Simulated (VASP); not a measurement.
# FeGe2 (I4/mcm) in VASP: single point with r2SCAN

Aim: the single point of FeGe2 with r2SCAN.

All numbers are computed with VASP 6.6.1; they aren't measurements. Logs are shortened: lines on timing, memory, paths and dates and some standing lists are left out, and cuts for length are marked.

### Step 1. The cell of the first run

The structure is tetragonal, space group I4/mcm (No. 140). Conventional cell: a = 5.919 Å, b = 5.919 Å, c = 4.903 Å, α = 90.00°, β = 90.00°, γ = 90.00°. Fe (site symmetry 422) has 2 Fe at 2.45 Å and 8 Ge at 2.55 Å within 3.2 Å. Ge (site symmetry m2m) has 4 Fe at 2.55 Å and 11 Ge at 2.59 to 3.17 Å within 3.4 Å.

### Step 2. Single point, r2SCAN

Contents of POSCAR:

```
FeGe2
1.0
   -2.9595565600      2.9595565600      2.4514030100
    2.9595565600     -2.9595565600      2.4514030100
    2.9595565600      2.9595565600     -2.4514030100
Fe Ge
2 4
Direct
    0.7500000000      0.7500000000      0.0000000000
    0.2500000000      0.2500000000      0.0000000000
    0.1548926100      0.6548926100      0.8097852200
    0.3451073900      0.1548926100      0.5000000000
    0.6548926100      0.8451073900      0.5000000000
    0.8451073900      0.3451073900      0.1902147800
```

Contents of INCAR.step1:

```
SYSTEM = FeGe2
ALGO = Normal
EDIFF = 1E-4
ENCUT = 520
GGA = PE
ISMEAR = -1
LASPH = .TRUE.
LCHARG = .FALSE.
LREAL = .FALSE.
LWAVE = .TRUE.
NBANDS = 45
NELM = 100
PREC = Accurate
SIGMA = 0.05
```

Contents of INCAR.step2:

```
SYSTEM = FeGe2
ALGO = Normal
EDIFF = 1E-7
ENCUT = 520
ISIF = 2
ISMEAR = -1
ISTART = 1
LASPH = .TRUE.
LCHARG = .TRUE.
LELF = .TRUE.
LMIXTAU = .TRUE.
LREAL = .FALSE.
LVHAR = .TRUE.
LWAVE = .FALSE.
METAGGA = R2SCAN
NBANDS = 45
NELM = 100
PREC = Accurate
SIGMA = 0.05
```

Contents of KPOINTS:

```
k-points
0
G
  7 7 7
  0 0 0
```

Potentials or basis: VASP PAW PBE potentials, release 64 (Fe, Ge_d).

Command:

```bash
> cat potpaw_PBE.64/Fe/POTCAR potpaw_PBE.64/Ge_d/POTCAR > POTCAR
> cp INCAR.step1 INCAR
> mpirun -np 1 vasp_std > vasp.out
> cp INCAR.step2 INCAR
> mpirun -np 1 vasp_std > vasp.out
```

OUTCAR:

```text
SYSTEM = FeGe2
   EDIFF = 1E-7
   ENCUT = 520
   ISIF = 2
   ISMEAR = -1
   ISTART = 1
   LASPH = .TRUE.
   LREAL = .FALSE.
   METAGGA = R2SCAN
   NELM = 100
   PREC = Accurate

 ion  position               nearest neighbor table
   1  0.750  0.750  0.000-   2 2.45   2 2.45   6 2.55   3 2.55   3 2.55   6 2.55   5 2.55   5 2.55
                             4 2.55   4 2.55
   2  0.250  0.250  0.000-   1 2.45   1 2.45   6 2.55   3 2.55   3 2.55   6 2.55   4 2.55   4 2.55
                             5 2.55   5 2.55
   3  0.155  0.655  0.810-   1 2.55   2 2.55   1 2.55   2 2.55   6 2.59
   4  0.345  0.155  0.500-   2 2.55   2 2.55   1 2.55   1 2.55   5 2.59
   5  0.655  0.845  0.500-   1 2.55   1 2.55   2 2.55   2 2.55   4 2.59
   6  0.845  0.345  0.190-   1 2.55   2 2.55   1 2.55   2 2.55   3 2.59

  LATTYP: Found a body centered tetragonal cell.
 ALAT       =     5.9191131200
 C/A-ratio  =     0.8283007810

  Lattice vectors:

 A1 = (  -2.9595565600,   2.9595565600,   2.4514030100)
 A2 = (   2.9595565600,  -2.9595565600,   2.4514030100)
 A3 = (   2.9595565600,   2.9595565600,  -2.4514030100)

Analysis of symmetry for initial positions (statically):
=====================================================================
 Subroutine PRICEL returns:
 Original cell was already a primitive cell.

 Routine SETGRP: Setting up the symmetry group for a
 body centered tetragonal supercell.

 Subroutine GETGRP returns: Found 16 space group operations
 (whereof  8 operations were pure point group operations)
 out of a pool of 16 trial point group operations.

The static configuration has the point symmetry C_4h.
 The point group associated with its full space group is D_4h.

Analysis of symmetry for dynamics (positions and initial velocities):
=====================================================================
 Subroutine PRICEL returns:
 Original cell was already a primitive cell.

 Routine SETGRP: Setting up the symmetry group for a
 body centered tetragonal supercell.

 Subroutine GETGRP returns: Found 16 space group operations
 (whereof  8 operations were pure point group operations)
 out of a pool of 16 trial point group operations.

The dynamic configuration has the point symmetry C_4h.
 The point group associated with its full space group is D_4h.

 Subroutine INISYM returns: Found 16 space group operations
 (whereof  8 operations are pure point group operations),
 and found     1 'primitive' translations

----------------------------------------------------------------------------------------

                                     Primitive cell

  volume of cell :      85.8871

  direct lattice vectors                    reciprocal lattice vectors
    -2.959556560  2.959556560  2.451403010     0.000000000  0.168944229  0.203964831
     2.959556560 -2.959556560  2.451403010     0.168944229  0.000000000  0.203964831
     2.959556560  2.959556560 -2.451403010     0.168944229  0.168944229  0.000000000

  length of vectors
     4.850497581  4.850497581  4.850497581     0.264846757  0.264846757  0.238923219

  position of ions in fractional coordinates (direct lattice)
     0.750000000  0.750000000  0.000000000
     0.250000000  0.250000000  0.000000000
     0.154892610  0.654892610  0.809785220
     0.345107390  0.154892610  0.500000000
     0.654892610  0.845107390  0.500000000
     0.845107390  0.345107390  0.190214780

  ion indices of the primitive-cell ions
   primitive index   ion index
                 1           1
                 2           2
                 3           3
                 4           4
                 5           5
                 6           6

----------------------------------------------------------------------------------------

 KPOINTS: k-points

Automatic generation of k-mesh.
 Grid dimensions read from file:
 generate k-points for:    7    7    7

 Generating k-lattice:

  Cartesian coordinates                     Fractional coordinates (reciprocal lattice)
     0.000000000  0.024134890  0.029137833     0.142857143 -0.000000000  0.000000000
     0.024134890  0.000000000  0.029137833    -0.000000000  0.142857143  0.000000000
     0.024134890  0.024134890  0.000000000     0.000000000  0.000000000  0.142857143

  Length of vectors
     0.037835251  0.037835251  0.034131888

  Shift w.r.t. Gamma in fractional coordinates (k-lattice)
     0.000000000  0.000000000  0.000000000

 Subroutine IBZKPT returns following result:
 ===========================================

 Found     40 irreducible k-points:

 Following reciprocal coordinates:
            Coordinates               Weight
  0.000000  0.000000  0.000000      1.000000
  0.142857  0.000000 -0.000000      8.000000
  0.285714  0.000000  0.000000      8.000000
  0.428571  0.000000 -0.000000      8.000000
  0.142857  0.142857 -0.000000      8.000000
  0.285714  0.142857  0.000000     16.000000
[... 16 lines left out ...]
 -0.142857  0.285714  0.142857      8.000000
 -0.428571  0.428571  0.142857      8.000000
 [... further k-points ...]
   k-points           NKPTS =     40   k-points in BZ     NKDIM =     40   number of bands    NBANDS=     45
   number of dos      NEDOS =    301   number of ions     NIONS =      6
   total plane-waves  NPLWV =  46656
   dimension x,y,z NGX =    36 NGY =   36 NGZ =   36
   dimension x,y,z NGXF=    72 NGYF=   72 NGZF=   72
   ions per type =               2   4
   NGX,Y,Z   is equivalent  to a cutoff of  12.34, 12.34, 12.34 a.u.
   NGXF,Y,Z  is equivalent  to a cutoff of  24.68, 24.68, 24.68 a.u.
 SYSTEM =  FeGe2
   PREC   = accura    normal or accurate (medium, high low for compatibility)
   ISTART =      1    job   : 0-new  1-cont  2-samecut
   ICHARG =      0    charge: 1-file 2-atom 10-const
   ISPIN  =      1    spin polarized calculation?
   LNONCOLLINEAR =      F non collinear calculations
   LSORBIT =      F    spin-orbit coupling
   LASPH  =      T    aspherical Exc in radial PAW
   ENCUT  =  520.0 eV  38.22 Ry    6.18 a.u.   9.02  9.02  9.02*2*pi/ulx,y,z
   NELM   =    100;   NELMIN=  2; NELMDL=  0     # of ELM steps
   EDIFF  = 0.1E-06   stopping-criterion for ELM
   LREAL  =      F    real-space projection
   EDIFFG = 0.1E-05   stopping-criterion for IOM
   NSW    =      0    number of steps for IOM
   IBRION =     -1    ionic relax: 0-MD 1-quasi-New 2-CG
   NFREE  =      0    steps in history (QN), initial steepest desc. (CG)
   ISIF   =      2    stress and relaxation
   ISYM   =      2    0-nonsym 1-usesym 2-fastsym
   POTIM  = 0.5000    time-step for ionic-motion
   TEBEG  =    0.0;   TEEND  =   0.0 temperature during run
   PSTRESS=    0.0 pullay stress
   NELECT =      72.0000    total number of electrons
   NUPDOWN=      -1.0000    fix difference up-down
   EMIN   =  10.00;   EMAX   =-10.00  energy-range for DOS
   EFERMI =   0.00;   METHOD = LEGACY
   ISMEAR =    -1;   SIGMA  =   0.05  broadening in eV -4-tet -1-fermi 0-gaus
   EFERMI_NEDOS =   21; number of points for ismear=-14 and -15
   IALGO  =     38    algorithm
   IMIX   =      4    mixing-type and parameters
     AMIX     =   0.40;   BMIX     =  1.00
     AMIX_MAG =   1.60;   BMIX_MAG =  1.00
  volume/ion in A,a.u.               =      14.31        96.60
  Fermi-wavevector in a.u.,A,eV,Ry     =   1.543629  2.917036 32.419843  2.382791
  Thomas-Fermi vector in A             =   2.649265
   LORBIT       =      0    0 simple, 1 ext, 2 COOP (PROOUT), +10 PAW based schemes
   METAGGA = R2SCAN    functional components
   LHFCALC =     F    Hartree Fock is set to
   AEXX    =    0.0000 exact exchange contribution
   IVDW    =     0    specifies the selected vdW correction
   LEPSILON=     F    determine dielectric tensor
   LRPA    =     F    only Hartree local field effects (RPA)
 non-spin polarized calculation
  energy-cutoff  :      520.00
  volume of cell :       85.89
 maximum number of plane-waves:      2329
   NGX = 17   NGY = 17   NGZ = 17

 number of electron      72.0000006 magnetization

 Free energy of the ion-electron system (eV)
  ---------------------------------------------------
  ext. energy  EPLUGINS =         0.00000000
  ---------------------------------------------------
  free energy    TOTEN  =       -82.61127544 eV

  energy without entropy =      -82.54011809  energy(sigma->0) =      -82.57569677

 E-fermi :   7.7508     XC(G=0): -13.6714

 val. band max:        7.7438117320   @ k =  -0.2857   0.2857   0.2857
 cond. band min:       7.7520551400   @ k =  -0.2857   0.4286   0.1429
 fundamental gap:      0.0082434081
 Fermi energy:         7.7507757749

 k-point     1 :       0.0000    0.0000    0.0000
  band No.  band energies     occupation
      1     -17.6782      2.00000
      2     -17.6638      2.00000
      3     -17.6548      2.00000
      4     -17.6383      2.00000
      5     -17.6252      2.00000
      6     -17.6252      2.00000
[... 37 lines left out ...]
     44      13.5772      0.00000
     45      13.5779      0.00000

 k-point     2 :       0.1429    0.0000   -0.0000
  band No.  band energies     occupation
      1     -17.6811      2.00000
      2     -17.6761      2.00000
      3     -17.6598      2.00000
      4     -17.6318      2.00000
      5     -17.6313      2.00000
      6     -17.6243      2.00000
[... 37 lines left out ...]
     44      13.4686      0.00000
     45      13.8871      0.00000

 k-point     3 :       0.2857    0.0000    0.0000
  band No.  band energies     occupation
      1     -17.6898      2.00000
      2     -17.6875      2.00000
      3     -17.6698      2.00000
      4     -17.6382      2.00000
      5     -17.6185      2.00000
      6     -17.6118      2.00000
[... 37 lines left out ...]
     44      13.1367      0.00000
     45      14.1052      0.00000

 k-point     4 :       0.4286    0.0000   -0.0000
  band No.  band energies     occupation
      1     -17.6938      2.00000
      2     -17.6924      2.00000
      3     -17.6706      2.00000
      4     -17.6565      2.00000
      5     -17.6106      2.00000
      6     -17.6088      2.00000
[... 901 lines left out ...]
     44      13.0355      0.00000
     45      13.8741      0.00000

 k-point    23 :      -0.1429    0.2857    0.1429
  band No.  band energies     occupation
      1     -17.6899      2.00000
      2     -17.6857      2.00000
      3     -17.6817      2.00000
      4     -17.6363      2.00000
      5     -17.6236      2.00000
      6     -17.6182      2.00000
[... 37 lines left out ...]
     44      13.5605      0.00000
     45      13.8642      0.00000

 k-point    24 :      -0.4286    0.4286    0.1429
  band No.  band energies     occupation
      1     -17.7006      2.00000
      2     -17.6934      2.00000
      3     -17.6792      2.00000
      4     -17.6328      2.00000
      5     -17.6206      2.00000
      6     -17.6140      2.00000
[... 37 lines left out ...]
     44      13.2627      0.00000
     45      13.3238      0.00000

 [... further k-points ...]
[... 5 lines left out ...]
  --------------------------------------------------------------------------------------
  -------------------------------------------------------------------------------------
  Total       -4.5821275     -4.5821275     -0.5625825      0.0000000      0.0000000      0.0000000
  in kB      -85.4770961    -85.4770961    -10.4946712      0.0000000      0.0000000      0.0000000
  external PRESSURE =     -60.4829545 kB  Pullay stress =       0.0000000 kB

 VOLUME and BASIS-vectors are now :
 -----------------------------------------------------------------------------
  energy-cutoff  :      520.00
  volume of cell :       85.89
      direct lattice vectors                 reciprocal lattice vectors
    -2.959556560  2.959556560  2.451403010     0.000000000  0.168944229  0.203964831
     2.959556560 -2.959556560  2.451403010     0.168944229  0.000000000  0.203964831
     2.959556560  2.959556560 -2.451403010     0.168944229  0.168944229  0.000000000

 POSITION                                       TOTAL-FORCE (eV/Angst)
 -----------------------------------------------------------------------------------
      0.00000      0.00000      3.67710        -0.000000     -0.000000     -0.000000
      0.00000      0.00000      1.22570        -0.000000     -0.000000     -0.000000
      3.87638      0.91683     -0.00000         0.222830      0.222830      0.000000
      0.91683      2.04273      0.00000         0.222830     -0.222830     -0.000000
      2.04273      0.91683      2.45140        -0.222830      0.222830     -0.000000
     -0.91683      2.04273      2.45140        -0.222830     -0.222830     -0.000000
 -----------------------------------------------------------------------------------
    total drift:                               -0.000000     -0.000000      0.000000

  FREE ENERGIE OF THE ION-ELECTRON SYSTEM (eV)
  ---------------------------------------------------
  free  energy   TOTEN  =       -82.6112754415 eV

  energy  without entropy=      -82.5401180910  energy(sigma->0) =      -82.57569677
```

It took 13 min on 1 thread of Intel Xeon 8259CL, shared host; peak memory 0.29 GiB.

What came out:

- Free energy: -82.6113 eV
- Pressure: -6.0 GPa
- Largest force: 0.315 eV/Å
- Band gap on the k mesh: zero (bands 36 and 37 overlap by 0.80 eV)

Forces in eV/Å, atoms in the order of the input:
```
Fe   0.000  0.000  0.000
Fe   0.000  0.000  0.000
Ge   0.223  0.223  0.000
Ge   0.223 -0.223  0.000
Ge  -0.223  0.223  0.000
Ge  -0.223 -0.223  0.000
```

Caveat: the stress differs along the axes, from -9 to -1 GPa; the PAW data sets were made with another functional, which shifts forces and pressure a little; the run has no spin polarisation. Spin polarisation is off, so any magnetic state and its effect on volume and gap are missing.
